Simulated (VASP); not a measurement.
# WSe2 in VASP: single point with PBEsol+D4

Aim: the single point of WSe2 with PBEsol+D4.

All numbers are computed with VASP 6.6.1; they aren't measurements. Logs are shortened: lines on timing, memory, paths and dates and some standing lists are left out, and cuts for length are marked.

**1. The cell of the first run**

The cell holds a slab with vacuum, 3 atoms: a = 3.268 Å, b = 3.268 Å, c = 24.680 Å, α = 90.00°, β = 90.00°, γ = 120.00°.

**2. Single point, PBEsol+D4**

The input, INCAR:

```
SYSTEM = WSe2
  PREC = Accurate
  ENCUT = 400
  EDIFF = 1E-6
  ISMEAR = 0
  SIGMA = 0.04
  LREAL = .FALSE.
  LASPH = .TRUE.
  NELM = 120
  ALGO = Normal
  ISIF = 2
  LWAVE = .FALSE.
  LCHARG = .FALSE.
  LDIPOL = .TRUE.
  IDIPOL = 3
  DIPOL = 0.5 0.5 0.367
  GGA = PS
  IVDW = 13
  NBANDS = 20
  GGA_COMPAT = .FALSE.
  NELMDL = -8
```

The input, KPOINTS:

```
regular mesh
0
G
  12 12 1
  0 0 0
```

The input, POSCAR:

```
WSe2
1.0
    3.2678454679      0.0000000000      0.0000000000
   -1.6339227340      2.8300371909      0.0000000000
    0.0000000000      0.0000000000     24.6800000000
Se W
2 1
Direct
    0.6666666667      0.3333333333      0.2989773165
    0.6666666667      0.3333333333      0.4344310073
    0.3333333333      0.6666666667      0.3667355280
```

Potentials or basis: VASP PAW PBE potentials, release 64 (Se, W_sv).

Run with:

```bash
$ cat potpaw_PBE.64/Se/POTCAR potpaw_PBE.64/W_sv/POTCAR > POTCAR
$ mpirun -np 1 vasp_std > vasp.out
```

OUTCAR:

```text
SYSTEM = WSe2
   PREC = Accurate
   ENCUT = 400
   EDIFF = 1E-6
   ISMEAR = 0
   LREAL = .FALSE.
   LASPH = .TRUE.
   NELM = 120
   ISIF = 2
   GGA = PS
   IVDW = 13
   NELMDL = -8

 ion  position               nearest neighbor table
   1  0.667  0.333  0.299-   3 2.52   3 2.52   3 2.52
   2  0.667  0.333  0.434-   3 2.52   3 2.52   3 2.52
   3  0.333  0.667  0.367-   2 2.52   2 2.52   2 2.52   1 2.52   1 2.52   1 2.52

  LATTYP: Found a hexagonal cell.
 ALAT       =     3.2678454679
 C/A-ratio  =     7.5523767089

  Lattice vectors:

 A1 = (   3.2678454679,   0.0000000000,   0.0000000000)
 A2 = (  -1.6339227340,   2.8300371909,   0.0000000000)
 A3 = (   0.0000000000,   0.0000000000,  24.6800000000)

Analysis of symmetry for initial positions (statically):
=====================================================================
 Subroutine PRICEL returns:
 Original cell was already a primitive cell.

 Routine SETGRP: Setting up the symmetry group for a
 hexagonal supercell.

 Subroutine GETGRP returns: Found  6 space group operations
 (whereof  6 operations were pure point group operations)
 out of a pool of 24 trial point group operations.

The static configuration has the point symmetry C_3v.

Analysis of symmetry for dynamics (positions and initial velocities):
=====================================================================
 Subroutine PRICEL returns:
 Original cell was already a primitive cell.

 Routine SETGRP: Setting up the symmetry group for a
 hexagonal supercell.

 Subroutine GETGRP returns: Found  6 space group operations
 (whereof  6 operations were pure point group operations)
 out of a pool of 24 trial point group operations.

The dynamic configuration has the point symmetry C_3v.

 Subroutine INISYM returns: Found  6 space group operations
 (whereof  6 operations are pure point group operations),
 and found     1 'primitive' translations

----------------------------------------------------------------------------------------

                                     Primitive cell

  volume of cell :     228.2437

  direct lattice vectors                    reciprocal lattice vectors
     3.267845468  0.000000000  0.000000000     0.306012022  0.176676123  0.000000000
    -1.633922734  2.830037191  0.000000000     0.000000000  0.353352247  0.000000000
     0.000000000  0.000000000 24.680000000     0.000000000  0.000000000  0.040518639

  length of vectors
     3.267845468  3.267845468 24.680000000     0.353352247  0.353352247  0.040518639

  position of ions in fractional coordinates (direct lattice)
     0.666666667  0.333333333  0.298977317
     0.666666667  0.333333333  0.434431007
     0.333333333  0.666666667  0.366735528

  ion indices of the primitive-cell ions
   primitive index   ion index
                 1           1
                 2           2
                 3           3

----------------------------------------------------------------------------------------

 KPOINTS: regular mesh

Automatic generation of k-mesh.
 Grid dimensions read from file:
 generate k-points for:   12   12    1

 Generating k-lattice:

  Cartesian coordinates                     Fractional coordinates (reciprocal lattice)
     0.025501002  0.014723010  0.000000000     0.083333333 -0.000000000  0.000000000
     0.000000000  0.029446021  0.000000000     0.000000000  0.083333333  0.000000000
     0.000000000  0.000000000  0.040518639     0.000000000  0.000000000  1.000000000

  Length of vectors
     0.029446021  0.029446021  0.040518639

  Shift w.r.t. Gamma in fractional coordinates (k-lattice)
     0.000000000  0.000000000  0.000000000

 Subroutine IBZKPT returns following result:
 ===========================================

 Found     19 irreducible k-points:

 Following reciprocal coordinates:
            Coordinates               Weight
  0.000000  0.000000  0.000000      1.000000
  0.083333  0.000000  0.000000      6.000000
  0.166667  0.000000  0.000000      6.000000
  0.250000  0.000000  0.000000      6.000000
  0.333333  0.000000  0.000000      6.000000
  0.416667  0.000000  0.000000      6.000000
[... 11 lines left out ...]
  0.333333  0.250000  0.000000     12.000000
  0.333333  0.333333  0.000000      2.000000
   k-points           NKPTS =     19   k-points in BZ     NKDIM =     19   number of bands    NBANDS=     20
   number of dos      NEDOS =    301   number of ions     NIONS =      3
   total plane-waves  NPLWV =  93312
   dimension x,y,z NGX =    24 NGY =   24 NGZ =  162
   dimension x,y,z NGXF=    48 NGYF=   48 NGZF=  324
   ions per type =               2   1
   NGX,Y,Z   is equivalent  to a cutoff of  12.21, 12.21, 10.91 a.u.
   NGXF,Y,Z  is equivalent  to a cutoff of  24.42, 24.42, 21.82 a.u.
 SYSTEM =  WSe2
   PREC   = accura    normal or accurate (medium, high low for compatibility)
   ISTART =      0    job   : 0-new  1-cont  2-samecut
   ICHARG =      2    charge: 1-file 2-atom 10-const
   ISPIN  =      1    spin polarized calculation?
   LNONCOLLINEAR =      F non collinear calculations
   LSORBIT =      F    spin-orbit coupling
   LASPH  =      T    aspherical Exc in radial PAW
   ENCUT  =  400.0 eV  29.40 Ry    5.42 a.u.   5.33  5.33 40.25*2*pi/ulx,y,z
   NELM   =    120;   NELMIN=  2; NELMDL= -8     # of ELM steps
   EDIFF  = 0.1E-05   stopping-criterion for ELM
   LREAL  =      F    real-space projection
   EDIFFG = 0.1E-04   stopping-criterion for IOM
   NSW    =      0    number of steps for IOM
   IBRION =     -1    ionic relax: 0-MD 1-quasi-New 2-CG
   NFREE  =      0    steps in history (QN), initial steepest desc. (CG)
   ISIF   =      2    stress and relaxation
   ISYM   =      2    0-nonsym 1-usesym 2-fastsym
   POTIM  = 0.5000    time-step for ionic-motion
   TEBEG  =    0.0;   TEEND  =   0.0 temperature during run
   PSTRESS=    0.0 pullay stress
   NELECT =      26.0000    total number of electrons
   NUPDOWN=      -1.0000    fix difference up-down
   EMIN   =  10.00;   EMAX   =-10.00  energy-range for DOS
   EFERMI =   0.00;   METHOD = LEGACY
   ISMEAR =     0;   SIGMA  =   0.04  broadening in eV -4-tet -1-fermi 0-gaus
   EFERMI_NEDOS =   21; number of points for ismear=-14 and -15
   IALGO  =     38    algorithm
   IMIX   =      4    mixing-type and parameters
     AMIX     =   0.40;   BMIX     =  1.00
     AMIX_MAG =   1.60;   BMIX_MAG =  1.00
  volume/ion in A,a.u.               =      76.08       513.42
  Fermi-wavevector in a.u.,A,eV,Ry     =   0.793596  1.499680  8.568884  0.629795
  Thomas-Fermi vector in A             =   1.899563
   LORBIT       =      0    0 simple, 1 ext, 2 COOP (PROOUT), +10 PAW based schemes
   GGA     = PS    functional components
   LHFCALC =     F    Hartree Fock is set to
   AEXX    =    0.0000 exact exchange contribution
   IVDW    =    13    specifies the selected vdW correction
   LEPSILON=     F    determine dielectric tensor
   LRPA    =     F    only Hartree local field effects (RPA)
 non-spin polarized calculation
 Gauss-broadening in eV      SIGMA  =   0.04
  energy-cutoff  :      400.00
  volume of cell :      228.24
 maximum number of plane-waves:      4197
 NGX is ok and might be reduce to    24
   NGX = 11   NGY = 11   NGZ = 81

 dipolmoment           0.000000      0.000000     -0.000001 electrons x Angstroem

 number of electron      25.9999998 magnetization

 dipolmoment           0.000000      0.000000      0.000074 electrons x Angstroem

 Free energy of the ion-electron system (eV)
  ---------------------------------------------------
  ext. energy  EPLUGINS =         0.00000000
  ---------------------------------------------------
  free energy    TOTEN  =       -23.23354935 eV

  energy without entropy =      -23.23354935  energy(sigma->0) =      -23.23354935

 E-fermi :  -2.0222     XC(G=0):  -3.2897

 val. band max:       -2.2205405889   @ k =   0.3333   0.3333   0.0000
 cond. band min:      -0.5282285981   @ k =   0.1667   0.1667   0.0000
 fundamental gap:      1.6923119908
 Fermi energy:        -2.0221960708

 k-point     1 :       0.0000    0.0000    0.0000
  band No.  band energies     occupation
      1     -76.1594      2.00000
      2     -40.4271      2.00000
      3     -40.2745      2.00000
      4     -40.2745      2.00000
      5     -17.1351      2.00000
      6     -15.8275      2.00000
[... 12 lines left out ...]
     19       2.6254      0.00000
     20       2.9677      0.00000

 k-point     2 :       0.0833    0.0000    0.0000
  band No.  band energies     occupation
      1     -76.1587      2.00000
      2     -40.4238      2.00000
      3     -40.2917      2.00000
      4     -40.2785      2.00000
      5     -17.0263      2.00000
      6     -15.7731      2.00000
[... 12 lines left out ...]
     19       2.7658      0.00000
     20       3.1769      0.00000

 k-point     3 :       0.1667    0.0000    0.0000
  band No.  band energies     occupation
      1     -76.1566      2.00000
      2     -40.4148      2.00000
      3     -40.3385      2.00000
      4     -40.2895      2.00000
      5     -16.7142      2.00000
      6     -15.6175      2.00000
[... 12 lines left out ...]
     19       3.1626      0.00000
     20       3.6098      0.00000

 k-point     4 :       0.2500    0.0000    0.0000
  band No.  band energies     occupation
      1     -76.1537      2.00000
      2     -40.4024      2.00000
      3     -40.4018      2.00000
      4     -40.3044      2.00000
      5     -16.2435      2.00000
      6     -15.3852      2.00000
[... 314 lines left out ...]
 k-point    18 :       0.3333    0.2500    0.0000
  band No.  band energies     occupation
      1     -76.1469      2.00000
      2     -40.4830      2.00000
      3     -40.4070      2.00000
      4     -40.3731      2.00000
      5     -14.8168      2.00000
      6     -14.6880      2.00000
[... 12 lines left out ...]
     19       4.9515      0.00000
     20       6.2564      0.00000

 k-point    19 :       0.3333    0.3333    0.0000
  band No.  band energies     occupation
      1     -76.1465      2.00000
      2     -40.4634      2.00000
      3     -40.4371      2.00000
      4     -40.3714      2.00000
      5     -14.7223      2.00000
      6     -14.6376      2.00000
[... 12 lines left out ...]
     19       4.3184      0.00000
     20       6.4985      0.00000

------------------------ aborting loop because EDIFF is reached ----------------------------------------

 vacuum level on the upper side and lower side of the slab       (xc-potential included)        -0.010        -0.012

  DFT-D4 for vdW energy calculation

  Edisp (eV):   -0.57740

  FORCE on cell =-STRESS in cart. coord.  units (eV):
  Direction    XX          YY          ZZ          XY          YZ          ZX
  --------------------------------------------------------------------------------------
  -------------------------------------------------------------------------------------
  Total      -0.36656    -0.36656     0.15735     0.00000    -0.00000     0.00000
  in kB      -2.57307    -2.57307     1.10455     0.00000    -0.00000     0.00000
  external pressure =       -1.35 kB  Pullay stress =        0.00 kB

 VOLUME and BASIS-vectors are now :
 -----------------------------------------------------------------------------
  energy-cutoff  :      400.00
  volume of cell :      228.24
      direct lattice vectors                 reciprocal lattice vectors
     3.267845468  0.000000000  0.000000000     0.306012022  0.176676123  0.000000000
    -1.633922734  2.830037191  0.000000000     0.000000000  0.353352247  0.000000000
     0.000000000  0.000000000 24.680000000     0.000000000  0.000000000  0.040518639

 POSITION                                       TOTAL-FORCE (eV/Angst)
 -----------------------------------------------------------------------------------
      1.63392      0.94335      7.37876         0.000000      0.000000     -0.041921
      1.63392      0.94335     10.72176        -0.000000     -0.000000      0.064993
     -0.00000      1.88669      9.05103        -0.000000     -0.000000     -0.023072
 -----------------------------------------------------------------------------------
    total drift:                                0.000000     -0.000000     -0.000354

  FREE ENERGIE OF THE ION-ELECTRON SYSTEM (eV)
  ---------------------------------------------------
  free  energy   TOTEN  =       -23.8109444065 eV

  energy  without entropy=      -23.8109444065  energy(sigma->0) =      -23.81094441

 vacuum level on the upper side and lower side of the slab         2.885         2.893
```

It took 2 min on 1 thread of Intel Xeon 8481C, shared host; peak memory 0.31 GiB.

What came out:

| Property | Result |
| --- | --- |
| Free energy | -23.8109 eV |
| Largest force | 0.065 eV/Å |
| Band gap on the k mesh | 1.69 eV |
| Dispersion energy per atom | -0.192 eV |

Forces in eV/Å, atoms in the order of the input:
```
Se   0.000  0.000 -0.042
Se   0.000  0.000  0.065
W    0.000  0.000 -0.023
```

Caveat: the PAW data sets were made with another functional, which shifts forces and pressure a little; spin-orbit coupling is left out, which moves the levels of the heavy elements.
